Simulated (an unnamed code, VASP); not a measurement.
# MgSe in VASP and in the unnamed code

```xyz
2
Lattice="-0.0237 2.9745 2.9982 2.9745 -0.0237 2.9982 2.9507 2.9507 0.0000" Properties=species:S:1:pos:R:3 pbc="T T T"
Mg    0.0000    0.0000   -0.0088
Se    1.4754    1.4754    1.5079
```

Change from the starting cell: strained cell.

Alike in both runs: functional PBEsol; k mesh 6 × 6 × 6; occupations gaussian, width 0.02 eV; no spin polarisation.

The unnamed code relaxed the structure, and its values are those at the end. VASP's run is a single point on that final structure, the one shown.

```csv
,VASP,unnamed code
version,VASP 6.6.1,unnamed code
potentials or method,"VASP PAW PBE potentials, release 64 (Mg, Se), cutoff 600 eV","scalar-relativistic, plane waves, PAW"
valence electrons in the cell,8,26
```

```csv
,VASP,unnamed code,unnamed code less VASP
gap on the k mesh at the Fermi level (eV),2.40,2.40,-0.002
least direct gap on the mesh (eV),2.40,2.40,-0.002
pressure (GPa),-0.7,-0.6,0.00
```

VASP's potentials were made for PBE, not for PBEsol, and the unnamed code warns of the same on its side. VASP's potentials hold 8 valence electrons a cell and the unnamed code's 26, so a difference there can come from the potentials and not from the codes. The unnamed code's warnings: stress scf threshold loose.

Run times:

|  | VASP | unnamed code |
| --- | --- | --- |
| wall time | not given | 5.9 s |
| run on | 1 core | 3 threads |
| processor | AMD EPYC 7R43 (Zen 3) | Intel Xeon at 2.3 GHz |
| launch command | `mpirun -np 1 vasp_std > vasp.out` | `dft run input.yaml --threads 3 --pin off --max-ram 6144MiB --backend cpu --events-out ev --progress --plain --runs-dir out` |

Each time is that of a single run on a shared host, so it is rough. The unnamed code's time covers its whole relaxation, of 4 steps. The unnamed code was a development build. These times show the scale of the cost.
